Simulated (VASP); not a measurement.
Write the native input for VASP 6.6.1 that does the following.

```yaml
Task: single point
Functional: PBE
Potentials_or_basis: VASP PAW PBE potentials, release 64 (Ba_sv, S)
Cutoff: 500 eV
k_mesh: 8 × 8 × 8
Occupations: gaussian, width 0.02 eV
Spin: no spin polarisation
Dipole_correction: no
Further_INCAR_settings: ALGO = Normal; EDIFF = 1e-06; NBANDS = 15
```

The structure of BaS lies in POSCAR:

```
BaS
1.0
    0.0000000000      3.2142589543      3.2142589543
    3.2142589543      0.0000000000      3.2142589543
    3.2142589543      3.2142589543      0.0000000000
Ba S
1 1
Direct
    0.0000000000      0.0000000000      0.0000000000
    0.5000000000      0.5000000000      0.5000000000
```

The input as run:

INCAR

```
SYSTEM = BaS
PREC = Accurate
ENCUT = 500
EDIFF = 1E-6
ISMEAR = 0
SIGMA = 0.02
LREAL = .FALSE.
LASPH = .TRUE.
NELM = 120
ALGO = Normal
ISIF = 2
LWAVE = .FALSE.
LCHARG = .FALSE.
GGA = PE
NBANDS = 15
GGA_COMPAT = .FALSE.
```

KPOINTS

```
regular mesh
0
G
  8 8 8
  0 0 0
```

Potentials or basis: VASP PAW PBE potentials, release 64 (Ba_sv, S).

Launch:

```sh
$ cat potpaw_PBE.64/Ba_sv/POTCAR potpaw_PBE.64/S/POTCAR > POTCAR
$ mpirun -np 1 vasp_std > vasp.out
```

It gave:

| Item | Value |
| --- | --- |
| Pressure | 0.5 GPa |
| Band gap on the k mesh | 2.14 eV (least direct gap 2.29 eV) |

Caveat: spin-orbit coupling is left out, which moves the levels of the heavy elements.

It took 22 s on 1 thread of Intel(R) Xeon(R) Platinum 8488C (Sapphire Rapids), on a shared host, peak memory 0.21 GiB.
